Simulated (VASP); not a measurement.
**Br: relaxation of shape and atoms at fixed volume with PBEsol**

Crystal: Br.

```
Br
1.0
     3.00898    0.00000    0.00000
    -1.50449    2.60585    0.00000
     0.00000    0.00000    3.44026
Br
2
Direct
  0.33333 0.66667 0.25000
  0.66667 0.33333 0.75000
```

```
Program                : VASP 6.6.1
Task                   : relaxation of shape and atoms at fixed volume
Functional             : PBEsol
Potentials or basis    : VASP PAW PBE potentials, release 64 (Br)
Cutoff                 : 500 eV
k mesh                 : 14 × 14 × 8
Occupations            : fermi-dirac, width 0.1 eV
Spin                   : no spin polarisation
Dipole correction      : no
Further INCAR settings : ALGO = Normal; EDIFF = 1e-07; IBRION = 2; EDIFFG = -0.005; NSW = 50; ISIF = 4
```

```yaml
Energy_gained_by_relaxing: 608.5 meV/atom
Ionic_steps: 22
Pressure_after_relaxing: 95.4 GPa
Band_gap_on_the_k_mesh: zero (bands 7 and 8 overlap by 7.08 eV)
```

Step by step:
```csv
step,energy change (eV),largest force (eV/Å),pressure (GPa),volume (Å³)
1,0.0000,0.0000,121.47,26.98
2,-1.1409,0.0000,99.38,26.98
3,-1.1669,0.0000,97.70,26.98
4,-1.1803,0.0000,95.70,26.98
5,-1.1806,0.0000,95.63,26.98
6,-1.1825,0.0000,95.53,26.98
7,-1.1826,0.0000,95.53,26.98
8,-1.1828,0.0000,95.52,26.98
9,-1.1829,0.0000,95.52,26.98
10,-1.1829,0.0000,95.52,26.98
11,-1.1829,0.0000,95.52,26.98
12,-1.1830,0.0000,95.52,26.98
13,-1.1831,0.0000,95.52,26.98
14,-1.1833,0.0000,95.51,26.98
15,-1.1839,0.0000,95.50,26.98
16,-1.1852,0.0000,95.47,26.98
17,-1.1889,0.0000,95.42,26.98
18,-1.1986,0.0000,95.29,26.98
19,-1.2152,0.0000,95.23,26.98
20,-1.1884,0.0000,96.62,26.98
21,-1.2170,0.0000,95.33,26.98
22,-1.2171,0.0000,95.37,26.98
```

Final structure:
```
Br
1.0
     2.61195    0.00000    0.00000
    -1.30597    2.26201    0.00000
     0.00000    0.00000    4.56564
Br
2
Direct
  0.33333 0.66667 0.25000
  0.66667 0.33333 0.75000
```

Levels at points of the mesh, in eV from the Fermi level:
| k point | band 5 | band 6 | band 7 | band 8 | band 9 | band 10 |
| --- | --- | --- | --- | --- | --- | --- |
| (0.00, 0.00, 0.00) | 2.06 | 2.06 | 3.60 | 3.60 | 10.31 | 10.52 |
| (0.50, 0.00, 0.00) | -6.08 | -3.14 | -2.11 | 1.10 | 4.76 | 7.94 |
| (0.00, 0.00, 0.50) | 2.82 | 2.82 | 2.82 | 2.82 | 11.47 | 11.47 |
| (0.50, 0.00, 0.50) | -1.58 | -1.58 | -0.80 | -0.80 | 6.20 | 6.20 |

It took 4.3 min on 1 thread of Intel Xeon 8481C, with other jobs on the host, peak memory 0.17 GiB.

Caveat: a cell axis changed by over 15 % at a fixed basis, so the end point is rough; the PAW data sets were made with another functional, which shifts forces and pressure a little.
